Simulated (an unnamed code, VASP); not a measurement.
Two plane-wave programs on MoS2

```
Mo S
1.0
     3.18388    0.00000    0.00000
    -1.59194    2.75732    0.00000
     0.00000    0.00000   30.57252
Mo S
1 2
Cartesian
  0.0000 1.8382 9.0000
  1.5919 0.9191 10.5524
  1.5919 0.9191 7.4476
```

Alike in both runs: task single point; functional PBE; k mesh 12 × 12 × 1; occupations fermi-dirac, width 0.02 eV; no spin polarisation.

|  | VASP | unnamed code |
| --- | --- | --- |
| version | VASP 6.6.1 | unnamed code |
| potentials or method | VASP PAW PBE potentials, release 64 (Mo_sv, S) | plane waves, PAW |
| plane-wave cutoff (eV) | 520 | 420 |
| valence electrons in the cell | 26 | 26 |

VASP gave:

| Property | Result |
| --- | --- |
| gap on the k mesh at the Fermi level (eV) | 1.61 |
| rms of the force components (eV/Å) | 0.088 |

Problem. What did the unnamed code give for the same quantities?

Solution. gap on the k mesh at the Fermi level (eV): 1.59; rms of the force components (eV/Å): 0.093.

Atom by atom the forces differ by 0.006 eV/Å (rms over components).

Time and hardware:

|  | VASP | unnamed code |
| --- | --- | --- |
| wall time | not given | 3.1 s |
| run on | 1 core | 4 threads |
| processor | Intel Xeon Platinum 8488C (Sapphire Rapids) | Arm Neoverse V2 |
| launch command | `mpirun -np 1 vasp_std > vasp.out` | `dft run input.yaml --threads 4 --pin off --max-ram 5529MiB --backend cpu --events-out ev --progress --plain --runs-dir out` |

Each run was timed once on a host shared with other jobs, which can slow it. A run may also have computed things that aren't shown. The unnamed code was a development build. These times show the scale of the cost.
